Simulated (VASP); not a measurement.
Si4NiPt3: single point with PBE

Crystal: Si4NiPt3.

```
Si Ni Pt
1.0
     4.78470    0.00000    0.00000
     0.00000    4.78470    0.00000
     0.00000    0.00000    4.94292
Si Ni Pt
4 1 3
Direct
  0.00000 0.00000 0.14652
  0.50000 0.50000 0.17038
  0.50000 0.00000 0.83486
  0.00000 0.50000 0.83486
  0.00000 0.00000 0.67339
  0.50000 0.50000 0.68051
  0.50000 0.00000 0.32974
  0.00000 0.50000 0.32974
```

* Program: VASP 6.6.1
* Task: single point
* Functional: PBE
* Potentials or basis: VASP PAW PBE potentials, release 64 (Si, Ni, Pt)
* Cutoff: 520 eV
* k mesh: 4 × 4 × 4
* Occupations: gaussian, width 0.2 eV
* Spin: no spin polarisation

```
Pressure               : -0.1 GPa
Largest force          : 0.104 eV/Å
Band gap on the k mesh : zero (bands 28 and 29 overlap by 1.27 eV)
```

Forces on the atoms (eV/Å):
```
Si   0.000  0.000 -0.104
Si   0.000  0.000 -0.063
Si   0.000  0.000  0.072
Si   0.000  0.000  0.072
Ni   0.000  0.000  0.035
Pt   0.000  0.000 -0.001
Pt   0.000  0.000 -0.005
Pt   0.000  0.000 -0.005
```

Stress tensor (GPa, compression positive):
```
-0.16  0.00  0.00
 0.00 -0.16  0.00
 0.00  0.00  0.04
```

Levels at points of the mesh, in eV from the Fermi level:
```csv
k point,band 25,band 26,band 27,band 28,band 29,band 30,band 31,band 32
"(0.00, 0.00, 0.00)",-2.31,-1.95,-1.95,-0.88,-0.88,1.04,1.66,1.76
"(0.50, 0.00, 0.00)",-1.74,-1.57,-1.52,-1.52,-0.41,-0.16,2.03,2.21
"(0.50, 0.50, 0.00)",-2.53,-2.53,-2.27,-1.89,1.13,1.13,1.60,1.90
"(0.00, 0.00, 0.50)",-2.06,-1.96,0.13,0.13,0.23,0.97,1.15,1.82
"(0.50, 0.00, 0.50)",-1.76,-1.64,0.13,0.39,0.45,0.52,0.58,1.14
"(0.50, 0.50, 0.50)",-2.12,-2.10,-2.10,-1.83,3.65,3.65,3.70,4.09
```

Run time: 44 s on 1 thread of Intel(R) Xeon(R) 6975P-C (Granite Rapids), with other jobs on the host, peak memory 0.25 GiB.

Caveat: spin-orbit coupling is left out, which moves the levels of the heavy elements. Spin polarisation is off, so any magnetic state and its effect on volume and gap are missing.
